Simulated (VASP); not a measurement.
WS3: relaxation of cell and atoms with PBE

The system is WS3.

```xyz
4
Lattice="4.3419 0.0000 0.0000 0.0000 4.3419 0.0000 0.0000 0.0000 3.9685" Properties=species:S:1:pos:R:3 pbc="T T T"
W     0.0000    0.0000    0.0000
S     0.0000    2.1709    1.9842
S     2.1709    0.0000    1.9842
S     2.1709    2.1709    0.0000
```

The cell was generated, and may not be a known phase.

```yaml
Program: VASP 6.6.1
Task: relaxation of cell and atoms
Functional: PBE
Potentials_or_basis: VASP PAW PBE potentials, release 64 (W_sv, S)
Cutoff: 500 eV
k_mesh: 3 × 3 × 4
Occupations: gaussian, width 0.15 eV
Spin: no spin polarisation
Dipole_correction: no
Further_INCAR_settings: ALGO = Normal; EDIFF = 1e-07; IBRION = 2; EDIFFG = -0.08; NSW = 36; ISIF = 3
```

```yaml
Relaxed_volume: 14.69 Å³/atom
Relaxed_cell: a = 4.325 Å, b = 4.325 Å, c = 3.143 Å, α = 90.00°, β = 90.00°, γ = 90.00°
Space_group_after_relaxing_to_0.1_Å: P4/mmm (No. 123)
Energy_gained_by_relaxing: 386.0 meV/atom
Ionic_steps: 9
Pressure_after_relaxing: -0.1 GPa
Band_gap_on_the_k_mesh: zero (bands 16 and 17 overlap by 0.97 eV)
```

Stress tensor (GPa, compression positive):
```
 0.05  0.00  0.00
 0.00  0.05  0.00
 0.00  0.00 -0.41
```

The path:
```
step  energy change (eV)  largest force (eV/Å)  pressure (GPa)  volume (Å³)
   1              0.0000                0.0000          -17.02        74.81
   2             -0.9294                0.0000           13.98        55.24
   3             -1.0704                0.0000            2.14        59.47
   4             -1.3746                0.0000            3.12        58.42
   5             -1.4959                0.0000            3.92        57.46
   6             -1.3192                0.0000           11.07        55.09
   7             -1.5164                0.0000            4.65        56.91
   8             -1.5120                0.0000           -4.49        60.93
   9             -1.5442                0.0000           -0.10        58.78
```

Final structure:
```
W S
1.0
     4.32453    0.00000    0.00000
     0.00000    4.32453    0.00000
     0.00000    0.00000    3.14288
W S
1 3
Direct
  0.00000 0.00000 0.00000
  0.00000 0.50000 0.50000
  0.50000 0.00000 0.50000
  0.50000 0.50000 0.00000
```

Levels at points of the mesh, in eV from the Fermi level:
| k point | band 12 | band 13 | band 14 | band 15 | band 16 | band 17 | band 18 | band 19 | band 20 |
| --- | --- | --- | --- | --- | --- | --- | --- | --- | --- |
| (0.00, 0.00, 0.00) | -2.83 | -2.83 | -1.85 | -0.74 | -0.21 | -0.21 | 0.67 | 0.85 | 1.64 |
| (0.00, 0.00, 0.50) | -4.09 | -4.09 | -3.71 | -2.06 | -2.06 | -0.80 | 2.61 | 3.58 | 4.78 |

Wall time 85 s on 1 thread of Intel Xeon 8481C (shared host), peak memory 0.19 GiB.

Caveat: the k points lie up to 0.50 Å⁻¹ apart in the final cell, too coarse for converged energies and pressures of a metal; the volume moved by over 15 % at a fixed basis, so the end points are rough; spin-orbit coupling is left out, which moves the levels of the heavy elements.
